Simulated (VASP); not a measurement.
Runs of VASP 6.6.1 on Bi4Se3. The structure is that of space group Pm-3m (No. 221), or close to it. The cells are those of the table. 

```csv
task,cell,k mesh,cutoff (eV),gap on the mesh (eV),pressure (GPa),relaxed volume (Å³/atom)
single point,"a = 6.121 Å, 7 atoms",4 × 4 × 4,520,none,(a),-
single point,"a = 6.125 Å, 7 atoms",6 × 6 × 6,520,-,0.0,-
single point,"a = 6.052 Å, 7 atoms",4 × 4 × 4,520,-,1.7,-
relaxation of cell and atoms,"relaxed from a = 6.121 Å, 7 atoms",6 × 6 × 6,600,-,0.0,32.86
relaxation of cell and atoms,"relaxed from a = 6.052 Å, 7 atoms",4 × 4 × 4,600,none,0.0,32.70
```

Alike in all rows: level PBE; potentials or basis VASP PAW PBE potentials, release 64 (Bi_d, Se); no spin polarisation; smearing gaussian 0.1 eV.

**Question.** Fill in the values left out.

**Answer.** (a) -0.1.

Caveats: spin-orbit coupling is left out, which moves the levels of the heavy elements.

A k mesh can miss the band edges, and the runs leave out spin-orbit coupling on Bi, Se.

A gap of «none» marks levels without a gap at the run's occupations.

Timing: 5 timed runs behind this (inputs of 7 atoms) took 95 s to 8 min of wall time each (median 3 min), on one MPI rank of Intel Xeon 6975P-C or Intel Xeon Platinum 8259CL (Skylake/Cascade Lake). The hosts were shared with other jobs.
